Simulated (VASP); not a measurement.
Crystal: Ti4Ru.

```xyz
5
Lattice="4.4274 0.0000 0.0000 -2.2137 3.8343 0.0000 0.0000 0.0000 4.1945" Properties=species:S:1:pos:R:3 pbc="T T T"
Ti    0.0000    0.0000    2.0972
Ti    2.2137    0.0000    2.0972
Ti   -1.1069    1.9171    2.0972
Ti    1.1069    1.9171    2.0972
Ru    0.0000    0.0000    0.0000
```

The cell was generated, and may not be a known phase.

- Program: VASP 6.6.1
- Task: relaxation of cell and atoms
- Functional: PBE
- Potentials or basis: VASP PAW PBE potentials, release 64 (Ti_sv, Ru_pv)
- Cutoff: 500 eV
- k mesh: 4 × 4 × 4
- Occupations: gaussian, width 0.2 eV
- Spin: no spin polarisation

At the start: pressure 67.7 GPa; volume 14.24 Å³/atom.

Where does the relaxation end?

Over 5 steps the energy falls by 1371.3 meV/atom and the volume is 21.75 Å³/atom (+52.7 %); space group P6/mmm (No. 191, to 0.1 Å) before and after.

The path:
| step | energy change (eV) | largest force (eV/Å) | pressure (GPa) | volume (Å³) |
| --- | --- | --- | --- | --- |
| 1 | 0.0000 | 0.0000 | 67.67 | 71.21 |
| 2 | -4.5252 | 0.0000 | -13.82 | 151.17 |
| 3 | -6.7087 | 0.0000 | -1.92 | 110.85 |
| 4 | -6.8341 | 0.0000 | 0.99 | 107.97 |
| 5 | -6.8563 | 0.0000 | -0.01 | 108.76 |

Final structure:
```
Ti Ru
1.0
     5.38866    0.00000    0.00000
    -2.69433    4.66672    0.00000
     0.00000    0.00000    4.32477
Ti Ru
4 1
Direct
  0.00000 0.00000 0.50000
  0.50000 0.00000 0.50000
  0.00000 0.50000 0.50000
  0.50000 0.50000 0.50000
  0.00000 0.00000 0.00000
```

Caveat: the k points lie up to 0.36 Å⁻¹ apart in the final cell, too coarse for converged energies and pressures of a metal; the volume moved by over 15 % at a fixed basis, so the end points are rough.

Timing: the PBE cell relaxation behind this (5 atoms in its input) took 3.3 min of wall time on one MPI rank of Intel Xeon 8481C. Command: `mpirun -np 1 vasp_std > vasp.out`. The host was shared, so the time is rough.
